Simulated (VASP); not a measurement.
**La2AlCo2C: single point with PBE**

La2AlCo2C:

```
CELL_PARAMETERS angstrom
4.19300 -6.09798 0.00000
4.19300 6.09798 0.00000
0.00000 0.00000 9.00054
ATOMIC_POSITIONS crystal
La 0.25000 0.25000 0.19210
La 0.75000 0.25000 0.69210
La 0.75000 0.75000 0.19210
La 0.25000 0.75000 0.69210
La 0.75000 0.25000 0.30790
La 0.25000 0.25000 0.80790
La 0.25000 0.75000 0.30790
La 0.75000 0.75000 0.80790
Al 0.00000 0.50000 0.00000
Al 0.50000 0.50000 0.50000
Al 0.50000 0.00000 0.00000
Al 0.00000 0.00000 0.50000
Co 0.85492 0.14508 0.00000
Co 0.35492 0.14508 0.50000
Co 0.35492 0.64508 0.00000
Co 0.85492 0.64508 0.50000
Co 0.64508 0.35492 0.00000
Co 0.14508 0.35492 0.50000
Co 0.14508 0.85492 0.00000
Co 0.64508 0.85492 0.50000
C 0.00000 0.50000 0.50000
C 0.50000 0.50000 0.00000
C 0.50000 0.00000 0.50000
C 0.00000 0.00000 0.00000
```

| Quantity | Value |
| --- | --- |
| Program | VASP 6.6.1 |
| Task | single point |
| Functional | PBE |
| Potentials or basis | VASP PAW PBE potentials, release 64 (La, Al, Co, C) |
| Cutoff | 520 eV |
| k mesh | 3 × 3 × 3 |
| Occupations | gaussian, width 0.05 eV |
| Spin | no spin polarisation |
| Dipole correction | no |
| Further INCAR settings | LREAL = Auto; ALGO = Normal; EDIFF = 1e-06; NBANDS = 112 |

```json
{
  "Pressure": "-0.1 GPa",
  "Largest force": "0.045 eV/Å",
  "Band gap on the k mesh": "zero (bands 94 and 95 overlap by 0.20 eV)"
}
```

Forces in eV/Å, atoms in the order of the input:
```
La   0.000  0.000 -0.045
La   0.000  0.000 -0.045
La   0.000  0.000 -0.045
La   0.000  0.000 -0.045
La   0.000  0.000  0.045
La   0.000  0.000  0.045
La   0.000  0.000  0.045
La   0.000  0.000  0.045
Al   0.000  0.000  0.000
Al   0.000  0.000  0.000
Al   0.000  0.000  0.000
Al   0.000  0.000  0.000
Co   0.000  0.025  0.000
Co   0.000  0.025  0.000
Co   0.000  0.025  0.000
Co   0.000  0.025  0.000
Co   0.000 -0.025  0.000
Co   0.000 -0.025  0.000
Co   0.000 -0.025  0.000
Co   0.000 -0.025  0.000
C    0.000  0.000  0.000
C    0.000  0.000  0.000
C    0.000  0.000  0.000
C    0.000  0.000  0.000
```

Stress tensor (GPa, compression positive):
```
-0.08  0.00  0.00
 0.00  0.27  0.00
 0.00  0.00 -0.50
```

Levels at points of the mesh, in eV from the Fermi level:
| k point | band 90 | band 91 | band 92 | band 93 | band 94 | band 95 | band 96 | band 97 | band 98 | band 99 |
| --- | --- | --- | --- | --- | --- | --- | --- | --- | --- | --- |
| (0.00, 0.00, 0.00) | -0.87 | -0.57 | -0.57 | -0.54 | -0.11 | -0.11 | 0.21 | 0.47 | 0.47 | 0.49 |

Run time: 25 min on 1 thread of AMD EPYC 7R43 64-Core Processor (Zen 3) (shared host), peak memory 0.63 GiB.

Caveat: spin-orbit coupling is left out, which moves the levels of the heavy elements; the run has no spin polarisation. Spin polarisation is off, so any magnetic state and its effect on volume and gap are missing.
